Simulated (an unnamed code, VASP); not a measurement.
**Two plane-wave programs on GdSbTe3**

```
CELL_PARAMETERS angstrom
5.29211 0.00000 0.00000
0.00000 5.29211 0.00000
0.00000 0.00000 5.29211
ATOMIC_POSITIONS crystal
Gd 0.00000 0.00000 0.00000
Sb 0.50000 0.50000 0.50000
Te 0.00000 0.50000 0.50000
Te 0.50000 0.50000 0.00000
Te 0.50000 0.00000 0.50000
```

Change from the starting cell: species swapped into the YbRh3C type (Pm-3m, No. 221).

Alike in both runs: task relaxation of cell and atoms; functional PBE; k mesh 4 × 4 × 4; occupations gaussian, width 0.1 eV; collinear spin.

```csv
,VASP,unnamed code
version,VASP 6.6.1,unnamed code
potentials or method,"VASP PAW PBE potentials, release 64 (Gd, Sb, Te), cutoff 600 eV","scalar-relativistic, plane waves, PAW"
valence electrons in the cell,41,81
```

VASP gave:

* gap on the k mesh at the Fermi level, each at its own relaxed structure (eV): none
* net moment per atom (μB): 1.33
* size of the moment on the site where the two differ most (μB): 6.45
* relaxed volume (Å³/atom): 37.26
* relaxed cell length with the largest relative difference (Å): 5.711

**Question.** Which values does the unnamed code return?

**Answer.** gap on the k mesh at the Fermi level, each at its own relaxed structure (eV): none; net moment per atom (μB): 1.33; size of the moment on the site where the two differ most (μB): 6.68; relaxed volume (Å³/atom): 37.11; relaxed cell length with the largest relative difference (Å): 5.704.

Site moments also hang on the region over which each program counts them. A gap of «none» marks a metal or a gap that the smearing closes. VASP's potentials hold 41 valence electrons a cell and the unnamed code's 81, so a difference there can come from the potentials and not from the codes.

Spin-orbit coupling is off throughout. Noted on VASP's run: the volume moved by over 15 %.

How long it took:

|  | VASP | unnamed code |
| --- | --- | --- |
| wall time | not given | 72 s |
| run on | 1 core | 1 thread |
| processor | virtual AMD Turin | Intel Xeon Platinum 8488C (Sapphire Rapids) |
| launch command | `mpirun -np 1 vasp_std > vasp.out` | `dft run input.yaml --threads 1 --pin off --max-ram 2560MiB --backend cpu --events-out ev --progress --plain --runs-dir out` |

Each time is that of a single run on a shared host, so it is rough. The unnamed code's time covers its whole relaxation, of 5 steps. The unnamed code was a development build.
